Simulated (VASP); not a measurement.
# Ti (Im-3m) in VASP: band structure with PBE

Aim: the band structure of Ti with PBE.

Program: VASP 6.6.1. These are calculated values, not measurements. Logs are shortened: lines on timing, memory, paths and dates and some standing lists are left out, and cuts for length are marked.

## Step 1: The cell of the first run

Symmetry: Im-3m, No. 229, cubic system. Conventional cell: a = 3.282 Å, b = 3.282 Å, c = 3.282 Å, α = 90.00°, β = 90.00°, γ = 90.00°. Ti (site symmetry m-3m) has 14 Ti at 2.84 to 3.28 Å within 3.7 Å.

This isn't the form of Ti at room conditions, which is hcp.

## Step 2: Band structure, PBE

The input, INCAR:

```
SYSTEM = Ti
GGA = PE ; ISMEAR = -1
SIGMA = 0.02 ; LWAVE = .FALSE.
LCHARG = .FALSE. ; NBANDS = 30
PREC = Accurate ; LASPH = .TRUE.
LREAL = .FALSE. ; ALGO = Normal
EDIFF = 1E-6 ; NELM = 120
GGA_COMPAT = .FALSE. ; ENCUT = 550
LMAXMIX = 4
```

The input, KPOINTS:

```
Automatic mesh
0
Gamma
  26 26 26
  0 0 0
```

The input, KPOINTS_OPT:

```
path GHNGPH,PN
12
line-mode
reciprocal
 0.0000000000  0.0000000000  0.0000000000  G
 0.5000000000 -0.5000000000  0.5000000000  H

 0.5000000000 -0.5000000000  0.5000000000  H
 0.0000000000  0.0000000000  0.5000000000  N

 0.0000000000  0.0000000000  0.5000000000  N
 0.0000000000  0.0000000000  0.0000000000  G

 0.0000000000  0.0000000000  0.0000000000  G
 0.2500000000  0.2500000000  0.2500000000  P

 0.2500000000  0.2500000000  0.2500000000  P
 0.5000000000 -0.5000000000  0.5000000000  H

 0.2500000000  0.2500000000  0.2500000000  P
 0.0000000000  0.0000000000  0.5000000000  N
```

The input, POSCAR:

```
Ti
1.0
   -1.6410000000      1.6410000000      1.6410000000
    1.6410000000     -1.6410000000      1.6410000000
    1.6410000000      1.6410000000     -1.6410000000
Ti
1
Direct
    0.0000000000      0.0000000000      0.0000000000
```

Potentials or basis: VASP PAW PBE potentials, release 64 (Ti_sv).

Started as:

```console
> cat potpaw_PBE.64/Ti_sv/POTCAR > POTCAR
> mpirun -np 1 vasp_std > vasp.out
```

OUTCAR:

```text
SYSTEM = Ti
   GGA = PE
   ISMEAR = -1
   PREC = Accurate
   LASPH = .TRUE.
   LREAL = .FALSE.
   EDIFF = 1E-6
   NELM = 120
   ENCUT = 550

 ion  position               nearest neighbor table
   1  0.000  0.000  0.000-

  LATTYP: Found a body centered cubic cell.
 ALAT       =     3.2820000000

  Lattice vectors:

 A1 = (  -1.6410000000,   1.6410000000,   1.6410000000)
 A2 = (   1.6410000000,  -1.6410000000,   1.6410000000)
 A3 = (   1.6410000000,   1.6410000000,  -1.6410000000)

Analysis of symmetry for initial positions (statically):
=====================================================================
 Subroutine PRICEL returns:
 Original cell was already a primitive cell.

 Routine SETGRP: Setting up the symmetry group for a
 body centered cubic supercell.

 Subroutine GETGRP returns: Found 48 space group operations
 (whereof 48 operations were pure point group operations)
 out of a pool of 48 trial point group operations.

The static configuration has the point symmetry O_h .

Analysis of symmetry for dynamics (positions and initial velocities):
=====================================================================
 Subroutine PRICEL returns:
 Original cell was already a primitive cell.

 Routine SETGRP: Setting up the symmetry group for a
 body centered cubic supercell.

 Subroutine GETGRP returns: Found 48 space group operations
 (whereof 48 operations were pure point group operations)
 out of a pool of 48 trial point group operations.

The dynamic configuration has the point symmetry O_h .

 Subroutine INISYM returns: Found 48 space group operations
 (whereof 48 operations are pure point group operations),
 and found     1 'primitive' translations

----------------------------------------------------------------------------------------

                                     Primitive cell

  volume of cell :      17.6761

  direct lattice vectors                    reciprocal lattice vectors
    -1.641000000  1.641000000  1.641000000     0.000000000  0.304692261  0.304692261
     1.641000000 -1.641000000  1.641000000     0.304692261  0.000000000  0.304692261
     1.641000000  1.641000000 -1.641000000     0.304692261  0.304692261  0.000000000

  length of vectors
     2.842295375  2.842295375  2.842295375     0.430899928  0.430899928  0.430899928

  position of ions in fractional coordinates (direct lattice)
     0.000000000  0.000000000  0.000000000

  ion indices of the primitive-cell ions
   primitive index   ion index
                 1           1

----------------------------------------------------------------------------------------

 KPOINTS: Automatic mesh

Automatic generation of k-mesh.
 Grid dimensions read from file:
 generate k-points for:   26   26   26

 Generating k-lattice:

  Cartesian coordinates                     Fractional coordinates (reciprocal lattice)
     0.000000000  0.011718933  0.011718933     0.038461538  0.000000000  0.000000000
     0.011718933  0.000000000  0.011718933     0.000000000  0.038461538  0.000000000
     0.011718933  0.011718933  0.000000000     0.000000000  0.000000000  0.038461538

  Length of vectors
     0.016573074  0.016573074  0.016573074

  Shift w.r.t. Gamma in fractional coordinates (k-lattice)
     0.000000000  0.000000000  0.000000000

 Subroutine IBZKPT returns following result:
 ===========================================

 Found    511 irreducible k-points:

 Following reciprocal coordinates:
            Coordinates               Weight
  0.000000  0.000000  0.000000      1.000000
  0.038462  0.000000  0.000000     12.000000
  0.076923  0.000000  0.000000     12.000000
  0.115385  0.000000  0.000000     12.000000
  0.153846  0.000000  0.000000     12.000000
  0.192308  0.000000  0.000000     12.000000
[... 16 lines left out ...]
  0.346154  0.038462  0.000000     48.000000
  0.384615  0.038462  0.000000     48.000000
 [... further k-points ...]
   k-points           NKPTS =    511   k-points in BZ     NKDIM =    511   number of bands    NBANDS=     30
   number of dos      NEDOS =    301   number of ions     NIONS =      1
   total plane-waves  NPLWV =  13824
   dimension x,y,z NGX =    24 NGY =   24 NGZ =   24
   dimension x,y,z NGXF=    48 NGYF=   48 NGZF=   48
   ions per type =               1
   NGX,Y,Z   is equivalent  to a cutoff of  14.04, 14.04, 14.04 a.u.
   NGXF,Y,Z  is equivalent  to a cutoff of  28.08, 28.08, 28.08 a.u.
 SYSTEM =  Ti
   PREC   = accura    normal or accurate (medium, high low for compatibility)
   ISTART =      0    job   : 0-new  1-cont  2-samecut
   ICHARG =      2    charge: 1-file 2-atom 10-const
   ISPIN  =      1    spin polarized calculation?
   LNONCOLLINEAR =      F non collinear calculations
   LSORBIT =      F    spin-orbit coupling
   LASPH  =      T    aspherical Exc in radial PAW
   ENCUT  =  550.0 eV  40.42 Ry    6.36 a.u.   5.44  5.44  5.44*2*pi/ulx,y,z
   NELM   =    120;   NELMIN=  2; NELMDL= -5     # of ELM steps
   EDIFF  = 0.1E-05   stopping-criterion for ELM
   LREAL  =      F    real-space projection
   EDIFFG = 0.1E-04   stopping-criterion for IOM
   NSW    =      0    number of steps for IOM
   IBRION =     -1    ionic relax: 0-MD 1-quasi-New 2-CG
   NFREE  =      0    steps in history (QN), initial steepest desc. (CG)
   ISIF   =      2    stress and relaxation
   ISYM   =      2    0-nonsym 1-usesym 2-fastsym
   POTIM  = 0.5000    time-step for ionic-motion
   TEBEG  =    0.0;   TEEND  =   0.0 temperature during run

   SCALEE = 1.0000    scale energy and forces
   PSTRESS=    0.0 pullay stress
   NELECT =      12.0000    total number of electrons
   NUPDOWN=      -1.0000    fix difference up-down
   EMIN   =  10.00;   EMAX   =-10.00  energy-range for DOS
   EFERMI =   0.00;   METHOD = LEGACY
   ISMEAR =    -1;   SIGMA  =   0.02  broadening in eV -4-tet -1-fermi 0-gaus
   EFERMI_NEDOS =   21; number of points for ismear=-14 and -15
   IALGO  =     38    algorithm
   IMIX   =      4    mixing-type and parameters
     AMIX     =   0.40;   BMIX     =  1.00
     AMIX_MAG =   1.60;   BMIX_MAG =  1.00
  volume/ion in A,a.u.               =      17.68       119.28
  Fermi-wavevector in a.u.,A,eV,Ry     =   1.438821  2.718977 28.166848  2.070205
  Thomas-Fermi vector in A             =   2.557745
   LORBIT       =      0    0 simple, 1 ext, 2 COOP (PROOUT), +10 PAW based schemes
   GGA     = PE    functional components
   LHFCALC =     F    Hartree Fock is set to
   AEXX    =    0.0000 exact exchange contribution
   IVDW    =     0    specifies the selected vdW correction
   LEPSILON=     F    determine dielectric tensor
   LRPA    =     F    only Hartree local field effects (RPA)

   CSHIFT  =0.1000    complex shift for real part using Kramers Kronig

   OMEGAMAX=  -1.0    maximum frequency
 non-spin polarized calculation
  energy-cutoff  :      550.00
  volume of cell :       17.68
 maximum number of plane-waves:       537
 NGX is ok and might be reduce to    24

 number of electron      12.0000001 magnetization

 Free energy of the ion-electron system (eV)
  ---------------------------------------------------
  ext. energy  EPLUGINS =         0.00000000
  ---------------------------------------------------
  free energy    TOTEN  =        -7.72214264 eV

  energy without entropy =       -7.71893289  energy(sigma->0) =       -7.72053776

 E-fermi :   7.9096     XC(G=0): -11.4115

 val. band max:        7.9090179937   @ k =   0.2692   0.1154   0.0385
 cond. band min:       7.9107607989   @ k =   0.2692   0.0769   0.0000
 fundamental gap:      0.0017428053
 Fermi energy:         7.9095514304

 k-point     1 :       0.0000    0.0000    0.0000
  band No.  band energies     occupation
      1     -48.6611      2.00000
      2     -24.5376      2.00000
      3     -24.5376      2.00000
      4     -24.5376      2.00000
      5       1.9907      2.00000
      6       8.8775      0.00000
[... 10 lines left out ...]
     17      34.5261      0.00000
     18      34.5261      0.00000

 k-point     2 :       0.0385    0.0000    0.0000
  band No.  band energies     occupation
      1     -48.6593      2.00000
      2     -24.5473      2.00000
      3     -24.5406      2.00000
      4     -24.5377      2.00000
      5       2.0408      2.00000
      6       8.8547      0.00000
[... 10 lines left out ...]
     17      33.5460      0.00000
     18      34.5983      0.00000

 k-point     3 :       0.0769    0.0000    0.0000
  band No.  band energies     occupation
      1     -48.6542      2.00000
      2     -24.5754      2.00000
      3     -24.5493      2.00000
      4     -24.5379      2.00000
      5       2.1894      2.00000
      6       8.7882      0.00000
[... 10 lines left out ...]
     17      32.7337      0.00000
     18      34.7463      0.00000

 k-point     4 :       0.1154    0.0000    0.0000
  band No.  band energies     occupation
      1     -48.6459      2.00000
      2     -24.6203      2.00000
      3     -24.5633      2.00000
      4     -24.5381      2.00000
      5       2.4318      2.00000
      6       8.6838      0.00000
[... 375 lines left out ...]
      4     -24.5441      2.00000
      5       4.7892      2.00000
      6       7.8517      1.89517
[... 10 lines left out ...]
     17      33.7727      0.00000
     18      38.5877      0.00000

 k-point    23 :       0.3462    0.0385    0.0000
  band No.  band energies     occupation
      1     -48.5591      2.00000
      2     -25.0674      2.00000
      3     -24.7067      2.00000
      4     -24.5445      2.00000
      5       5.1327      2.00000
      6       7.7300      1.99975
[... 10 lines left out ...]
     17      34.0118      0.00000
     18      39.7065      0.00000

 k-point    24 :       0.3846    0.0385    0.0000
  band No.  band energies     occupation
      1     -48.5493      2.00000
      2     -25.1157      2.00000
      3     -24.7230      2.00000
      4     -24.5449      2.00000
      5       5.3572      2.00000
      6       7.6344      2.00000
[... 10 lines left out ...]
     17      34.8323      0.00000
     18      40.8670      0.00000

 [... further k-points ...]

 [bands above 18 left out]

------------------------ aborting loop because EDIFF is reached ----------------------------------------

  FORCE on cell =-STRESS in cart. coord.  units (eV):
  Direction    XX          YY          ZZ          XY          YZ          ZX
  --------------------------------------------------------------------------------------
  -------------------------------------------------------------------------------------
  Total       -0.3037189     -0.3037189     -0.3037189      0.0000000      0.0000000     -0.0000000
  in kB      -27.5293980    -27.5293980    -27.5293980      0.0000000      0.0000000     -0.0000000
  external PRESSURE =     -27.5293980 kB  Pullay stress =       0.0000000 kB

 VOLUME and BASIS-vectors are now :
 -----------------------------------------------------------------------------
  energy-cutoff  :      550.00
  volume of cell :       17.68
      direct lattice vectors                 reciprocal lattice vectors
    -1.641000000  1.641000000  1.641000000     0.000000000  0.304692261  0.304692261
     1.641000000 -1.641000000  1.641000000     0.304692261  0.000000000  0.304692261
     1.641000000  1.641000000 -1.641000000     0.304692261  0.304692261  0.000000000

 POSITION                                       TOTAL-FORCE (eV/Angst)
 -----------------------------------------------------------------------------------
      0.00000      0.00000      0.00000         0.000000      0.000000      0.000000
 -----------------------------------------------------------------------------------
    total drift:                                0.000000      0.000000      0.000000

  FREE ENERGIE OF THE ION-ELECTRON SYSTEM (eV)
  ---------------------------------------------------
  free  energy   TOTEN  =        -7.7221426414 eV

  energy  without entropy=       -7.7189328851  energy(sigma->0) =       -7.72053776
```

Wall time 95 s (1 thread of Intel Xeon 6975P-C (Granite Rapids), shared host); peak memory 0.44 GiB.

Results:

* Free energy: -7.7221 eV
* Pressure: -2.8 GPa
* Band gap along the path: zero within the smearing

Levels at the corners of the path, in eV from the Fermi level:
```
point  band 3  band 4  band 5  band 6  band 7  band 8  band 9  band 10
    Γ  -32.45  -32.45   -5.92    0.97    0.97    0.97    2.69     2.69
    H  -32.88  -32.88   -2.05   -2.05    3.83    3.83    3.83     8.23
    H  -32.88  -32.88   -2.05   -2.05    3.83    3.83    3.83     8.23
    N  -32.65  -32.45   -2.41   -0.38    1.08    2.67    3.01     4.17
    N  -32.65  -32.45   -2.41   -0.38    1.08    2.67    3.01     4.17
    Γ  -32.45  -32.45   -5.92    0.97    0.97    0.97    2.69     2.69
    Γ  -32.45  -32.45   -5.92    0.97    0.97    0.97    2.69     2.69
    P  -32.76  -32.76   -0.61   -0.61   -0.61    3.07    3.07     8.90
    P  -32.76  -32.76   -0.61   -0.61   -0.61    3.07    3.07     8.90
    H  -32.88  -32.88   -2.05   -2.05    3.83    3.83    3.83     8.23
    P  -32.76  -32.76   -0.61   -0.61   -0.61    3.07    3.07     8.90
    N  -32.65  -32.45   -2.41   -0.38    1.08    2.67    3.01     4.17
```
